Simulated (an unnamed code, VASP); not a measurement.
# MgO2 in VASP and in the unnamed code

```xyz
3
Lattice="1.6048 0.9265 3.4940 -1.6048 0.9265 3.4940 0.0000 -1.8530 3.4940" Properties=species:S:1:pos:R:3 pbc="T T T"
Mg    0.0000    0.0000    0.0000
O     0.0000    0.0000    4.6945
O     0.0000    0.0000    5.7874
```

Change from the starting cell: mode 9 (885.4 1/cm) frozen in, largest displacement +0.200 Å.

Alike in both runs: task single point; functional PBEsol; k mesh 12 × 12 × 12; occupations gaussian, width 0.05 eV; no spin polarisation.

|  | VASP | unnamed code |
| --- | --- | --- |
| version | VASP 6.6.1 | unnamed code |
| potentials or method | VASP PAW PBE potentials, release 64 (Mg_sv, O) | scalar-relativistic, plane waves, PAW |
| plane-wave cutoff (eV) | 840 | 420 |
| valence electrons in the cell | 22 | 22 |

The unnamed code gave:

| Property | Result |
| --- | --- |
| gap on the k mesh at the Fermi level (eV) | 1.70 |
| least direct gap on the mesh (eV) | 1.86 |
| rms of the force components (eV/Å) | 14.428 |

Problem. Which values does VASP return?

Solution. gap on the k mesh at the Fermi level (eV): 1.72; least direct gap on the mesh (eV): 1.87; rms of the force components (eV/Å): 16.239.

VASP's potentials were made for PBE, not for PBEsol. Atom by atom the forces differ by 1.811 eV/Å (rms over components).

Noted on VASP's run: the standard files for N, O and F lose accuracy on very short bonds.

How long it took:

- unnamed code: 2.7 s of wall time on 2 threads of an Intel Xeon Platinum 8259CL (Skylake/Cascade Lake), started by `dft run input.yaml --threads 2 --pin off --max-ram 5120MiB --backend cpu --events-out ev --progress --plain --runs-dir out`.

Each run was timed once on a shared host, so it is rough. A time includes anything else that the run computed. The unnamed code was a development build.
